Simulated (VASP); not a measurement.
# CrN2 (Pnnm) in VASP: notebook, part 2 of 2

VASP 6.6.1. The steps go on from the part before.

### Step 3. Single point, PBEsol, collinear spin, ferromagnetic start

INCAR

```
SYSTEM = CrN2
  PREC = Accurate
  ENCUT = 700
  EDIFF = 1E-6
  ISMEAR = -1
  SIGMA = 0.05
  LREAL = .False.
  LASPH = .True.
  NELM = 200
  ALGO = Normal
  ISIF = 2
  LWAVE = .False.
  LCHARG = .False.
  ISPIN = 2
  MAGMOM = 1.5 1.5 0 0 0 0
  LORBIT = 11
  NUPDOWN = 3.0
  LMAXMIX = 4
  GGA = PS
  NBANDS = 37
  GGA_COMPAT = .False.
```

KPOINTS

```
regular mesh
0
Gamma
  6 5 8
  0 0 0
```

POSCAR

```
CrN2
1.0
    3.9017860000      0.0000000000      0.0000000000
    0.0000000000      4.8095120000      0.0000000000
    0.0000000000      0.0000000000      2.7841700000
Cr N
2 4
Direct
    0.0000000000      0.0000000000      0.0000000000
    0.5000000000      0.5000000000      0.5000000000
    0.8661700000      0.5887750000      0.0000000000
    0.1338300000      0.4112250000      0.0000000000
    0.3661700000      0.9112250000      0.5000000000
    0.6338300000      0.0887750000      0.5000000000
```

Potentials or basis: VASP PAW PBE potentials, release 64 (Cr_sv, N).

Command:

```console
cat potpaw_PBE.64/Cr_sv/POTCAR potpaw_PBE.64/N/POTCAR > POTCAR
mpirun -np 1 vasp_std > vasp.out
```

OUTCAR:

```text
SYSTEM = CrN2
   PREC = Accurate
   ENCUT = 700
   EDIFF = 1E-6
   ISMEAR = -1
   LREAL = .False.
   LASPH = .True.
   NELM = 200
   ISIF = 2
   ISPIN = 2
   LORBIT = 11
   NUPDOWN = 3.0
   GGA = PS

 ion  position               nearest neighbor table
   1  0.000  0.000  0.000-   5 2.04   6 2.04   5 2.04   6 2.04   3 2.05   4 2.05
   2  0.500  0.500  0.500-   3 2.04   4 2.04   3 2.04   4 2.04   5 2.05   6 2.05
   3  0.866  0.589  0.000-   4 1.35   2 2.04   2 2.04   1 2.05
   4  0.134  0.411  0.000-   3 1.35   2 2.04   2 2.04   1 2.05
   5  0.366  0.911  0.500-   6 1.35   1 2.04   1 2.04   2 2.05
   6  0.634  0.089  0.500-   5 1.35   1 2.04   1 2.04   2 2.05

  LATTYP: Found a simple orthorhombic cell.
 ALAT       =     2.7841700000
 B/A-ratio  =     1.4014180169
 C/A-ratio  =     1.7274491141

  Lattice vectors:

 A1 = (   0.0000000000,   0.0000000000,   2.7841700000)
 A2 = (   3.9017860000,   0.0000000000,   0.0000000000)
 A3 = (   0.0000000000,   4.8095120000,   0.0000000000)
[... 2094 lines left out ...]
  -------------------------------------------------------------------------------------
  Total       -3.5885002     -5.0761980     -4.5793425     -0.0000000      0.0000000      0.0000000
  in kB     -110.0432345   -155.6642671   -140.4279308     -0.0000000      0.0000000      0.0000000
  external PRESSURE =    -135.3784775 kB  Pullay stress =       0.0000000 kB

 VOLUME and BASIS-vectors are now :
 -----------------------------------------------------------------------------
  energy-cutoff  :      700.00
  volume of cell :       52.25
      direct lattice vectors                 reciprocal lattice vectors
     3.901786000  0.000000000  0.000000000     0.256292887  0.000000000  0.000000000
     0.000000000  4.809512000  0.000000000     0.000000000  0.207921303  0.000000000
     0.000000000  0.000000000  2.784170000     0.000000000  0.000000000  0.359173470

 POSITION                                       TOTAL-FORCE (eV/Angst)
 -----------------------------------------------------------------------------------
      0.00000      0.00000      0.00000         0.000000      0.000000      0.000000
      1.95089      2.40476      1.39209         0.000000      0.000000      0.000000
      3.37961      2.83172      0.00000        -0.168998      0.086898      0.000000
      0.52218      1.97779      0.00000         0.168998     -0.086898      0.000000
      1.42872      4.38255      1.39209        -0.168998     -0.086898      0.000000
      2.47307      0.42696      1.39209         0.168998      0.086898      0.000000
 -----------------------------------------------------------------------------------
    total drift:                                0.000000      0.000000      0.000000

  FREE ENERGIE OF THE ION-ELECTRON SYSTEM (eV)
  ---------------------------------------------------
  free  energy   TOTEN  =       -55.7904131764 eV

  energy  without entropy=      -55.7473386007  energy(sigma->0) =      -55.76887589

 total charge

# of ion       s       p       d       tot
------------------------------------------
    1        2.146   6.021   3.525  11.691
    2        2.146   6.021   3.525  11.691
    3        1.242   2.472   0.000   3.714
    4        1.242   2.472   0.000   3.714
    5        1.242   2.472   0.000   3.714
    6        1.242   2.472   0.000   3.714
--------------------------------------------------
tot          9.260  21.930   7.050  38.240

 magnetization (x)

# of ion       s       p       d       tot
------------------------------------------
    1        0.006   0.004   1.551   1.560
    2        0.006   0.004   1.551   1.560
    3       -0.004  -0.108   0.000  -0.112
    4       -0.004  -0.108   0.000  -0.112
    5       -0.004  -0.108   0.000  -0.112
    6       -0.004  -0.108   0.000  -0.112
--------------------------------------------------
tot         -0.005  -0.425   3.102   2.672
```

Wall time 8 min (1 thread of Intel Xeon Platinum 8259CL at 2.50GHz (Skylake/Cascade Lake), shared host); peak memory 0.38 GiB.

What came out:

| Quantity | Value |
| --- | --- |
| Free energy | -55.7904 eV |
| Pressure | -13.5 GPa |
| Largest force | 0.190 eV/Å |
| Net moment | 3.00 μB per cell |
| Site moments | Cr +1.56; N -0.11 μB |
| Valence electrons inside the program's atomic spheres | Cr 11.69; N 3.71 |

Forces in eV/Å, atoms in the order of the input:
```
Cr   0.000  0.000  0.000
Cr   0.000  0.000  0.000
N   -0.169  0.087  0.000
N    0.169 -0.087  0.000
N   -0.169 -0.087  0.000
N    0.169  0.087  0.000
```

Caveat: the cell stands under tension; the PAW data sets were made with another functional, which shifts forces and pressure a little; the total moment is fixed, so each spin has its own Fermi level and the state may be an excited one; the run started ferromagnetic, and an antiferromagnetic order may lie lower in energy.

### Step 4. Single point, PBEsol, collinear spin, ferromagnetic start

This run uses another cell than the first one, of 8.29 Å³/atom.

INCAR

```
  PREC = Accurate
  ENCUT = 520
  EDIFF = 1E-6
  ISMEAR = -1
  SIGMA = 0.05
  LREAL = False
  LASPH = True
  NELM = 150
  ALGO = Normal
  ISIF = 2
  LWAVE = False
  LCHARG = True
  ISPIN = 2
  MAGMOM = 3 3 0 0 0 0
  LORBIT = 11
  LMAXMIX = 4
  GGA = PS
  LELF = True
  LVHAR = True
  NBANDS = 35
```

KPOINTS

```
Automatic mesh
0
Gamma
  7 6 10
```

POSCAR

```
CrN2
1.0
    3.8488781116      0.0000000000      0.0000000000
    0.0000000000      4.7322379411      0.0000000000
    0.0000000000      0.0000000000      2.7296040597
Cr N
2 4
Direct
    0.0000000000      0.0000000000      0.0000000000
    0.5000000000      0.5000000000      0.5000000000
    0.8644871870      0.5898149175      0.0000000000
    0.1355128130      0.4101850825      0.0000000000
    0.3644871870      0.9101850825      0.5000000000
    0.6355128130      0.0898149175      0.5000000000
```

Potentials or basis: VASP PAW PBE potentials, release 64 (Cr_pv, N).

Command:

```console
cat potpaw_PBE.64/Cr_pv/POTCAR potpaw_PBE.64/N/POTCAR > POTCAR
mpirun -np 1 vasp_std > vasp.out
```

It took 8 min on 1 thread of AMD EPYC 7R13, shared host; peak memory 0.34 GiB.

It converged, with:

```
Free energy                                           : -56.0209 eV
Pressure                                              : 2.2 GPa
Largest force                                         : 0.072 eV/Å
Net moment                                            : 4.17 μB per cell
Site moments                                          : Cr +2.13; N -0.07 μB
Valence electrons inside the program's atomic spheres : Cr 10.99; N 3.77
```

Forces on the atoms (eV/Å):
```
Cr   0.000  0.000  0.000
Cr   0.000  0.000  0.000
N   -0.056  0.046  0.000
N    0.056 -0.046  0.000
N   -0.056 -0.046  0.000
N    0.056  0.046  0.000
```

Stress tensor (GPa, compression positive):
```
2.53 0.00 0.00
0.00 2.22 0.00
0.00 0.00 1.94
```

Levels at points of the mesh, in eV from the Fermi level:
Spin up:
| k point | band 22 | band 23 | band 24 | band 25 | band 26 | band 27 |
| --- | --- | --- | --- | --- | --- | --- |
| (0.00, 0.00, 0.00) | -1.07 | -0.74 | -0.71 | -0.50 | -0.34 | 3.41 |
| (0.00, 0.50, 0.00) | -1.05 | -0.14 | -0.14 | 0.28 | 0.28 | 3.09 |
| (0.00, 0.00, 0.50) | -1.06 | 0.43 | 0.43 | 0.89 | 0.89 | 2.99 |
| (0.00, 0.50, 0.50) | -1.14 | -0.11 | -0.11 | 0.90 | 0.90 | 2.44 |
Spin down:
```tsv
k point	band 18	band 19	band 20	band 21	band 22	band 23
(0.00, 0.00, 0.00)	-3.11	-1.78	-1.73	0.39	0.42	1.15
(0.00, 0.50, 0.00)	-2.46	-1.58	-1.58	0.87	0.87	1.83
(0.00, 0.00, 0.50)	-1.96	-1.56	-1.56	1.42	1.42	1.66
(0.00, 0.50, 0.50)	-1.22	-0.08	-0.08	0.82	0.82	1.33
```

Caveat: the PAW data sets were made with another functional, which shifts forces and pressure a little; the run started ferromagnetic, and an antiferromagnetic order may lie lower in energy. With open d or f shells a metallic result of PBEsol can be an artefact of self-interaction; +U or a hybrid may open a gap.

### Step 5. Summary

```tsv
potentials or basis	fixed moment (μB)	cell	k mesh	cutoff (eV)	pressure (GPa)	moment (μB)	largest force (eV/Å)
VASP PAW PBE potentials, release 64 (Cr_sv, N)	1.5	a = 3.902, b = 4.810, c = 2.784 Å, 6 atoms, atomic positions A	6 × 5 × 8	700	-16.0	1.50	0.17
VASP PAW PBE potentials, release 64 (Cr_sv, N)	3.0	a = 3.902, b = 4.810, c = 2.784 Å, 6 atoms, atomic positions A	6 × 5 × 8	700	-13.5	3.00	0.19
VASP PAW PBE potentials, release 64 (Cr_pv, N)	-	a = 3.849, b = 4.732, c = 2.730 Å, 6 atoms, atomic positions B	7 × 6 × 10	520	2.2	4.17	0.07
```

Alike in all rows: task single point; level PBEsol; spin collinear, ferromagnetic start; smearing fermi-dirac 0.05 eV.

Caveats: the PAW data sets were made with another functional, which shifts forces and pressure a little; the run started ferromagnetic, and an antiferromagnetic order may lie lower in energy; the total moment is fixed, so each spin has its own Fermi level and the state may be an excited one (at least some runs); the stress differs along the axes, from -20 to -11 GPa (at least some runs); the cell stands under tension (at least some runs).

Total energies depend on the potentials used, so only differences within one code and one set of settings carry meaning.
